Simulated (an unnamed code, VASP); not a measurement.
# B in VASP and in the unnamed code

The input INCAR:

```
SYSTEM = B
  ALGO = Normal
  EDIFF = 1E-6
  EDIFFG = -0.04
  ENCUT = 600
  GGA = PE
  IBRION = 2
  ISIF = 3
  ISMEAR = 0
  LASPH = .TRUE.
  LCHARG = .FALSE.
  LREAL = .FALSE.
  LWAVE = .FALSE.
  NELM = 60
  NSW = 90
  PREC = Accurate
  SIGMA = 0.1
```

The input KPOINTS:

```
k-points
0
G
  6 6 6
  0 0 0
```

The input POSCAR:

```
B
1.0
    2.1936187700     -3.5398029200      0.0000000000
    2.1936187700      3.5398029200      0.0000000000
   -1.7682656100      0.0000000000      3.5656315100
B
8
Direct
    0.8388829800      0.1939320000      0.7233505000
    0.1611170200      0.8060680000      0.2766495000
    0.5776730200      0.8120089800      0.8482064800
    0.8120089800      0.5776730200      0.8482064800
    0.4223269800      0.1879910200      0.1517935200
    0.1879910200      0.4223269800      0.1517935200
    0.1939320000      0.8388829800      0.7233505000
    0.8060680000      0.1611170200      0.2766495000
```

Input for the unnamed code:

```yaml
crystal:
  lattice:
    - [2.19361877, -3.53980292, 0.0]
    - [2.19361877, 3.53980292, 0.0]
    - [-1.76826561, 0.0, 3.56563151]
  atoms:
    - { symbol: B, position: [0.83888298, 0.193932, 0.7233505] }
    - { symbol: B, position: [0.16111702, 0.806068, 0.2766495] }
    - { symbol: B, position: [0.57767302, 0.81200898, 0.84820648] }
    - { symbol: B, position: [0.81200898, 0.57767302, 0.84820648] }
    - { symbol: B, position: [0.42232698, 0.18799102, 0.15179352] }
    - { symbol: B, position: [0.18799102, 0.42232698, 0.15179352] }
    - { symbol: B, position: [0.193932, 0.83888298, 0.7233505] }
    - { symbol: B, position: [0.806068, 0.16111702, 0.2766495] }
basis:
  ecutwfc: 420
kpoints:
  mp_grid: { grid: [6, 6, 6] }
hamiltonian:
  xc: pbe
scf:
  occupations: { method: gaussian, width: 0.1 }
  lower_state_search: "off"
output:
  forces: true
  stress: true
  eigenvalues: true
relax:
  adjacent_minimum: "off"
  f_tol: 0.04
  max_steps: 70
  cell: { stress_tol: 0.4 }
```

Alike in both runs: task relaxation of cell and atoms; functional PBE; k mesh 6 × 6 × 6; occupations gaussian, width 0.1 eV; no spin polarisation.

|  | VASP | unnamed code |
| --- | --- | --- |
| version | VASP 6.6.1 | unnamed code |
| potentials or method | VASP PAW PBE potentials, release 64 (B), cutoff 600 eV | scalar-relativistic, plane waves, PAW |
| valence electrons in the cell | 24 | 24 |

|  | VASP | unnamed code | unnamed code less VASP |
| --- | --- | --- | --- |
| gap on the k mesh at the Fermi level, each at its own relaxed structure (eV) | none | none | - |
| relaxed volume (Å³/atom) | 8.54 | 8.55 | +0.007 |
| relaxed cell length with the largest relative difference (Å) | 4.462 | 4.468 | +0.0054 |

A gap of «none» marks a metal or a gap that the smearing closes.

Noted on VASP's run: the volume moved by over 15 %.

Run times:

|  | VASP | unnamed code |
| --- | --- | --- |
| wall time | not given | 103 s |
| run on | 1 core | 1 thread |
| processor | Intel Xeon Platinum 8259CL (Skylake/Cascade Lake) | Arm Neoverse V1 |
| launch command | `mpirun -np 1 vasp_std > vasp.out` | `dft run input.yaml --threads 1 --pin off --max-ram 2560MiB --backend cpu --events-out ev --progress --plain --runs-dir out` |

Each run was timed once on a host shared with other jobs, which can slow it. The unnamed code's time covers its whole relaxation, of 19 steps. The unnamed code was a development build.
